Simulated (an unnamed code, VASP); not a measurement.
BAs in VASP and in the unnamed code

```xyz
2
Lattice="0.0000 2.3839 2.3839 2.3839 0.0000 2.3839 2.3839 2.3839 0.0000" Properties=species:S:1:pos:R:3 pbc="T T T"
B     0.0000    0.0000    0.0000
As    1.1919    1.1919    1.1919
```

Alike in both runs: functional PBEsol; k mesh 10 × 10 × 10; occupations gaussian, width 0.02 eV; no spin polarisation.

The unnamed code relaxed the structure, and its values are those at the end. VASP's run is a single point on that final structure, the one shown.

|  | VASP | unnamed code |
| --- | --- | --- |
| version | VASP 6.6.1 | unnamed code |
| potentials or method | VASP PAW PBE potentials, release 64 (B, As) | scalar-relativistic, plane waves, PAW |
| plane-wave cutoff (eV) | 500 | 420 |
| valence electrons in the cell | 8 | 18 |

```tsv
	VASP	unnamed code	unnamed code less VASP
gap on the k mesh at the Fermi level (eV)	1.07	1.08	+0.010
least direct gap on the mesh (eV)	3.25	3.25	+0.003
pressure (GPa)	0.9	0.0	-0.89
```

VASP's potentials were made for PBE, not for PBEsol, and the unnamed code warns of the same on its side. VASP's potentials hold 8 valence electrons a cell and the unnamed code's 18, so a difference there can come from the potentials and not from the codes.

Cost of the runs:

- unnamed code: 1.5 s of wall time on 4 threads of an AMD EPYC 9R14 (Zen 4), started by `dft run input.yaml --threads 4 --pin off --max-ram 12288MiB --backend cpu --events-out ev --progress --plain --runs-dir out`.

Each run was timed once on a shared host, so it is rough. The unnamed code's time covers its whole relaxation, of 4 steps. The unnamed code was a development build.
